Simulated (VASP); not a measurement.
# Cr (Im-3m) in VASP: a series of runs

Runs on Cr. Level: LDA. Tasks: single point.

Everything below comes from runs of VASP 6.6.1. Logs are shortened: lines on timing, memory, paths and dates and some standing lists are left out, and cuts for length are marked.

### Step 1. The cell of the first run

The structure is cubic, space group Im-3m (No. 229). Conventional cell: a = 2.788 Å, b = 2.788 Å, c = 2.788 Å, α = 90.00°, β = 90.00°, γ = 90.00°. Within 3.2 Å of Cr (site symmetry m-3m) lie 14 Cr at 2.41 to 2.79 Å.

### Step 2. Single point, LDA

File INCAR:

```
PREC = Accurate
ENCUT = 500
EDIFF = 1E-6
ISMEAR = -1
SIGMA = 0.1
LREAL = F
LASPH = T
NELM = 120
ALGO = Normal
ISIF = 2
LWAVE = F
LCHARG = F
GGA = CA
NBANDS = 12
GGA_COMPAT = F
```

File KPOINTS:

```
Automatic mesh
0
Gamma
  10 10 10
```

File POSCAR:

```
Cr
1.0
   -1.3942485114      1.3942485114      1.3942485114
    1.3942485114     -1.3942485114      1.3942485114
    1.3942485114      1.3942485114     -1.3942485114
Cr
1
Direct
    0.0000000000      0.0000000000      0.0000000000
```

Potentials or basis: VASP PAW LDA potentials, release 64 (Cr_pv).

Launch:

```sh
> cat potpaw_LDA.64/Cr_pv/POTCAR > POTCAR
> mpirun -np 1 vasp_std > vasp.out
```

OUTCAR:

```text
PREC = Accurate
   ENCUT = 500
   EDIFF = 1E-6
   ISMEAR = -1
   LREAL = F
   LASPH = T
   NELM = 120
   ISIF = 2
   GGA = CA

 ion  position               nearest neighbor table
   1  0.000  0.000  0.000-

  LATTYP: Found a body centered cubic cell.
 ALAT       =     2.7884970228

  Lattice vectors:

 A1 = (  -1.3942485114,   1.3942485114,   1.3942485114)
 A2 = (   1.3942485114,  -1.3942485114,   1.3942485114)
 A3 = (   1.3942485114,   1.3942485114,  -1.3942485114)

Analysis of symmetry for initial positions (statically):
=====================================================================
 Subroutine PRICEL returns:
 Original cell was already a primitive cell.

 Routine SETGRP: Setting up the symmetry group for a
 body centered cubic supercell.

 Subroutine GETGRP returns: Found 48 space group operations
 (whereof 48 operations were pure point group operations)
 out of a pool of 48 trial point group operations.

The static configuration has the point symmetry O_h .

Analysis of symmetry for dynamics (positions and initial velocities):
=====================================================================
 Subroutine PRICEL returns:
 Original cell was already a primitive cell.

 Routine SETGRP: Setting up the symmetry group for a
 body centered cubic supercell.

 Subroutine GETGRP returns: Found 48 space group operations
 (whereof 48 operations were pure point group operations)
 out of a pool of 48 trial point group operations.

The dynamic configuration has the point symmetry O_h .

 Subroutine INISYM returns: Found 48 space group operations
 (whereof 48 operations are pure point group operations),
 and found     1 'primitive' translations

----------------------------------------------------------------------------------------

                                     Primitive cell

  volume of cell :      10.8413

  direct lattice vectors                    reciprocal lattice vectors
    -1.394248511  1.394248511  1.394248511     0.000000000  0.358616126  0.358616126
     1.394248511 -1.394248511  1.394248511     0.358616126  0.000000000  0.358616126
     1.394248511  1.394248511 -1.394248511     0.358616126  0.358616126  0.000000000

  length of vectors
     2.414909260  2.414909260  2.414909260     0.507159789  0.507159789  0.507159789

  position of ions in fractional coordinates (direct lattice)
     0.000000000  0.000000000  0.000000000

  ion indices of the primitive-cell ions
   primitive index   ion index
                 1           1
[... 79 lines left out ...]
   ISYM   =      2    0-nonsym 1-usesym 2-fastsym
   POTIM  = 0.5000    time-step for ionic-motion
   TEBEG  =    0.0;   TEEND  =   0.0 temperature during run
   PSTRESS=    0.0 pullay stress
   NELECT =      12.0000    total number of electrons
   NUPDOWN=      -1.0000    fix difference up-down
   EMIN   =  10.00;   EMAX   =-10.00  energy-range for DOS
   EFERMI =   0.00;   METHOD = LEGACY
   ISMEAR =    -1;   SIGMA  =   0.10  broadening in eV -4-tet -1-fermi 0-gaus
   EFERMI_NEDOS =   21; number of points for ismear=-14 and -15
   IALGO  =     38    algorithm
   IMIX   =      4    mixing-type and parameters
     AMIX     =   0.40;   BMIX     =  1.00
     AMIX_MAG =   1.60;   BMIX_MAG =  1.00
  volume/ion in A,a.u.               =      10.84        73.16
  Fermi-wavevector in a.u.,A,eV,Ry     =   1.693460  3.200176 39.018901  2.867808
  Thomas-Fermi vector in A             =   2.774862
   LORBIT       =      0    0 simple, 1 ext, 2 COOP (PROOUT), +10 PAW based schemes
   GGA     = CA    functional components
   LHFCALC =     F    Hartree Fock is set to
   AEXX    =    0.0000 exact exchange contribution
   IVDW    =     0    specifies the selected vdW correction
   LEPSILON=     F    determine dielectric tensor
   LRPA    =     F    only Hartree local field effects (RPA)
 non-spin polarized calculation
  energy-cutoff  :      500.00
  volume of cell :       10.84
 maximum number of plane-waves:       285
 NGX is ok and might be reduce to    18
   NGX =  9   NGY =  9   NGZ =  9

 number of electron      12.0000011 magnetization

 Free energy of the ion-electron system (eV)
  ---------------------------------------------------
  ext. energy  EPLUGINS =         0.00000000
  ---------------------------------------------------
  free energy    TOTEN  =       -10.63363159 eV

  energy without entropy =      -10.60226917  energy(sigma->0) =      -10.61795038

 E-fermi :  11.7754     XC(G=0): -14.3776

 val. band max:       11.7262342585   @ k =   0.1000   0.1000   0.0000
 cond. band min:      11.8265262134   @ k =  -0.2000   0.2000   0.1000
 fundamental gap:      0.1002919549
 Fermi energy:        11.7754359254

 k-point     1 :       0.0000    0.0000    0.0000
  band No.  band energies     occupation
      1     -30.5121      2.00000
      2     -30.5121      2.00000
      3     -30.5121      2.00000
      4       3.7270      2.00000
      5      10.7235      1.99995
      6      10.7235      1.99995
      7      10.7235      1.99995
      8      12.9053      0.00002
      9      12.9053      0.00002
     10      17.1187      0.00000
     11      34.5536      0.00000
     12      34.5536      0.00000
[... 331 lines left out ...]
 k-point    24 :      -0.3000    0.3000    0.1000
  band No.  band energies     occupation
      1     -31.2636      2.00000
      2     -30.7875      2.00000
      3     -30.6020      2.00000
      4       7.0110      2.00000
      5       9.9037      2.00000
      6      10.2504      2.00000
      7      12.1614      0.04128
      8      13.1168      0.00000
      9      13.6527      0.00000
     10      17.1181      0.00000
     11      27.8348      0.00000
     12      31.4037      0.00000

 [... further k-points ...]

------------------------ aborting loop because EDIFF is reached ----------------------------------------

  FORCE on cell =-STRESS in cart. coord.  units (eV):
  Direction    XX          YY          ZZ          XY          YZ          ZX
  --------------------------------------------------------------------------------------
  -------------------------------------------------------------------------------------
  Total        0.0268106      0.0268106      0.0268106     -0.0000000      0.0000000      0.0000000
  in kB        3.9621982      3.9621982      3.9621982     -0.0000000      0.0000000      0.0000000
  external PRESSURE =       3.9621982 kB  Pullay stress =       0.0000000 kB

 VOLUME and BASIS-vectors are now :
 -----------------------------------------------------------------------------
  energy-cutoff  :      500.00
  volume of cell :       10.84
      direct lattice vectors                 reciprocal lattice vectors
    -1.394248511  1.394248511  1.394248511     0.000000000  0.358616126  0.358616126
     1.394248511 -1.394248511  1.394248511     0.358616126  0.000000000  0.358616126
     1.394248511  1.394248511 -1.394248511     0.358616126  0.358616126  0.000000000

 POSITION                                       TOTAL-FORCE (eV/Angst)
 -----------------------------------------------------------------------------------
      0.00000      0.00000      0.00000        -0.000000     -0.000000     -0.000000
 -----------------------------------------------------------------------------------
    total drift:                                0.000000      0.000000      0.000000

  FREE ENERGIE OF THE ION-ELECTRON SYSTEM (eV)
  ---------------------------------------------------
  free  energy   TOTEN  =       -10.6336315860 eV

  energy  without entropy=      -10.6022691709  energy(sigma->0) =      -10.61795038
```

Wall time 8.7 s (1 thread of Intel Xeon 8259CL, shared host); peak memory 0.11 GiB.

Results:

```yaml
Free_energy: -10.6336 eV
Pressure: 0.4 GPa
Band_gap_on_the_k_mesh: zero (band 6 reaches 14.43 eV, above the bottom of band 7 at 10.72 eV)
```

Levels at points of the mesh, in eV from the Fermi level:
| k point | band 4 | band 5 | band 6 | band 7 | band 8 | band 9 |
| --- | --- | --- | --- | --- | --- | --- |
| (0.00, 0.00, 0.00) | -8.05 | -1.05 | -1.05 | -1.05 | 1.13 | 1.13 |
| (0.50, 0.00, 0.00) | -4.81 | -2.75 | 1.16 | 1.34 | 1.51 | 3.09 |
| (0.50, 0.50, 0.50) | -4.81 | -4.81 | 2.65 | 2.65 | 2.65 | 5.34 |

Caveat: the run has no spin polarisation. Spin polarisation is off, so any magnetic state and its effect on volume and gap are missing.

### Step 3. Single point, LDA

File INCAR:

```
SYSTEM = Cr
PREC = Accurate
ENCUT = 500
EDIFF = 1E-6
ISMEAR = -1
SIGMA = 0.1
LREAL = .FALSE.
LASPH = .TRUE.
NELM = 120
ALGO = Normal
ISIF = 2
LWAVE = .FALSE.
LCHARG = .FALSE.
NBANDS = 12
GGA_COMPAT = .FALSE.
```

File KPOINTS:

```
Automatic mesh
0
G
  13 13 13
  0 0 0
```

POSCAR is that of step 2.

Potentials or basis: VASP PAW LDA potentials, release 64 (Cr_pv).

Launch:

```sh
> cat potpaw_LDA.64/Cr_pv/POTCAR > POTCAR
> mpirun -np 1 vasp_std > vasp.out
```

OUTCAR:

```text
SYSTEM = Cr
   PREC = Accurate
   ENCUT = 500
   EDIFF = 1E-6
   ISMEAR = -1
   LREAL = .FALSE.
   LASPH = .TRUE.
   NELM = 120
   ISIF = 2

 ion  position               nearest neighbor table
   1  0.000  0.000  0.000-

  LATTYP: Found a body centered cubic cell.
 ALAT       =     2.7884970228

  Lattice vectors:

 A1 = (  -1.3942485114,   1.3942485114,   1.3942485114)
 A2 = (   1.3942485114,  -1.3942485114,   1.3942485114)
 A3 = (   1.3942485114,   1.3942485114,  -1.3942485114)

Analysis of symmetry for initial positions (statically):
=====================================================================
 Subroutine PRICEL returns:
 Original cell was already a primitive cell.

 Routine SETGRP: Setting up the symmetry group for a
 body centered cubic supercell.

 Subroutine GETGRP returns: Found 48 space group operations
 (whereof 48 operations were pure point group operations)
 out of a pool of 48 trial point group operations.

The static configuration has the point symmetry O_h .

Analysis of symmetry for dynamics (positions and initial velocities):
[... 166 lines left out ...]
      1     -30.5158      2.00000
      2     -30.5158      2.00000
      3     -30.5158      2.00000
      4       3.7269      2.00000
      5      10.7217      1.99994
      6      10.7217      1.99994
      7      10.7217      1.99994
      8      12.9014      0.00002
      9      12.9014      0.00002
     10      17.1132      0.00000
     11      34.5538      0.00000
     12      34.5538      0.00000
[... 331 lines left out ...]
 k-point    24 :       0.2308    0.0769    0.0769
  band No.  band energies     occupation
      1     -31.3348      2.00000
      2     -30.7597      2.00000
      3     -30.5792      2.00000
      4       7.2263      2.00000
      5       9.4020      2.00000
      6       9.9709      2.00000
      7      12.7716      0.00008
      8      13.1022      0.00000
      9      14.2153      0.00000
     10      17.1125      0.00000
     11      27.3920      0.00000
     12      30.0186      0.00000

 [... further k-points ...]

------------------------ aborting loop because EDIFF is reached ----------------------------------------

  FORCE on cell =-STRESS in cart. coord.  units (eV):
  Direction    XX          YY          ZZ          XY          YZ          ZX
  --------------------------------------------------------------------------------------
  -------------------------------------------------------------------------------------
  Total        0.0043701      0.0043701      0.0043701      0.0000000      0.0000000     -0.0000000
  in kB        0.6458329      0.6458329      0.6458329      0.0000000      0.0000000     -0.0000000
  external PRESSURE =       0.6458329 kB  Pullay stress =       0.0000000 kB

 VOLUME and BASIS-vectors are now :
 -----------------------------------------------------------------------------
  energy-cutoff  :      500.00
  volume of cell :       10.84
      direct lattice vectors                 reciprocal lattice vectors
    -1.394248511  1.394248511  1.394248511     0.000000000  0.358616126  0.358616126
     1.394248511 -1.394248511  1.394248511     0.358616126  0.000000000  0.358616126
     1.394248511  1.394248511 -1.394248511     0.358616126  0.358616126  0.000000000

 POSITION                                       TOTAL-FORCE (eV/Angst)
 -----------------------------------------------------------------------------------
      0.00000      0.00000      0.00000        -0.000000     -0.000000      0.000000
 -----------------------------------------------------------------------------------
    total drift:                                0.000000      0.000000      0.000000

  FREE ENERGIE OF THE ION-ELECTRON SYSTEM (eV)
  ---------------------------------------------------
  free  energy   TOTEN  =       -10.6430322606 eV

  energy  without entropy=      -10.6209023166  energy(sigma->0) =      -10.63196729
```

OSZICAR:

```text
N       E                     dE             d eps       ncg     rms          rms(c)
DAV:   1     0.780982956417E+02    0.78098E+02   -0.68659E+03  2036   0.119E+03
DAV:   2    -0.110924324961E+02   -0.89191E+02   -0.85810E+02  2048   0.297E+02
DAV:   3    -0.123020165097E+02   -0.12096E+01   -0.12059E+01  2256   0.412E+01
DAV:   4    -0.123079396131E+02   -0.59231E-02   -0.59230E-02  2128   0.289E+00
DAV:   5    -0.123080069716E+02   -0.67359E-04   -0.67359E-04  2184   0.282E-01    0.119E+01
DAV:   6    -0.106850499513E+02    0.16230E+01   -0.41117E+00  2104   0.348E+01    0.146E+00
DAV:   7    -0.106576915839E+02    0.27358E-01   -0.46916E-02  2048   0.296E+00    0.789E-01
DAV:   8    -0.106430230790E+02    0.14669E-01   -0.38878E-03  2164   0.995E-01    0.861E-02
DAV:   9    -0.106430290197E+02   -0.59408E-05   -0.42578E-04  2052   0.332E-01    0.192E-02
DAV:  10    -0.106430317078E+02   -0.26880E-05   -0.11221E-05  2196   0.595E-02    0.598E-03
DAV:  11    -0.106430322606E+02   -0.55285E-06   -0.37270E-07  1276   0.838E-03
   1 F= -.10643032E+02 E0= -.10631967E+02  d E =-.221299E-01
```

stdout:

```text
POSCAR found type information on POSCAR Cr
 POSCAR found :  1 types and       1 ions
 scaLAPACK will be used
 LDA part: xc-table for (Slater(with rela. corr.)+CA(PZ))
 , standard interpolation
 POSCAR, INCAR and KPOINTS ok, starting setup
 FFT: planning ... GRIDC
 FFT: planning ... GRID_SOFT
 FFT: planning ... GRID
 WAVECAR not read
 entering main loop
```

Run time: 13 s. Hardware: 1 thread of Intel Xeon 8259CL, shared host; peak memory 0.12 GiB.

Results:

| Property | Result |
| --- | --- |
| Free energy | -10.6430 eV |
| Pressure | 0.1 GPa |
| Band gap on the k mesh | zero (band 6 reaches 14.24 eV, above the bottom of band 7 at 10.72 eV) |

Levels at points of the mesh, in eV from the Fermi level:
```tsv
k point	band 4	band 5	band 6	band 7	band 8	band 9
(0.00, 0.00, 0.00)	-8.03	-1.04	-1.04	-1.04	1.14	1.14
```

Caveat: the run has no spin polarisation. Spin polarisation is off, so any magnetic state and its effect on volume and gap are missing.

### Step 4. Single point, LDA

File INCAR:

```
SYSTEM = Cr
PREC = Accurate
ENCUT = 500
EDIFF = 1E-6
ISMEAR = -1
SIGMA = 0.1
LREAL = .False.
LASPH = .True.
NELM = 120
ALGO = Normal
ISIF = 2
LWAVE = .False.
LCHARG = .False.
GGA = CA
NBANDS = 12
GGA_COMPAT = .False.
```

File KPOINTS:

```
regular mesh
0
Gamma
  16 16 16
  0 0 0
```

POSCAR is that of step 3.

Launch:

```sh
> cat potpaw_LDA.64/Cr_pv/POTCAR > POTCAR
> mpirun -np 1 vasp_std > vasp.out
```

It took 24 s on 1 thread of Intel Xeon 8259CL, shared host; peak memory 0.12 GiB.

It converged, with:

- Free energy: -10.6413 eV
- Pressure: 0.0 GPa
- Band gap on the k mesh: zero (band 6 reaches 14.43 eV, above the bottom of band 7 at 10.73 eV)

Levels at points of the mesh, in eV from the Fermi level:
```
           k point  band 4  band 5  band 6  band 7  band 8  band 9
(0.00, 0.00, 0.00)   -7.98   -0.98   -0.98   -0.98    1.19    1.19
(0.50, 0.00, 0.00)   -4.75   -2.68    1.23    1.40    1.58    3.16
(0.50, 0.50, 0.50)   -4.74   -4.74    2.72    2.72    2.72    5.41
```

Caveat: the run has no spin polarisation.

(Part 1 of 2 ends here.)
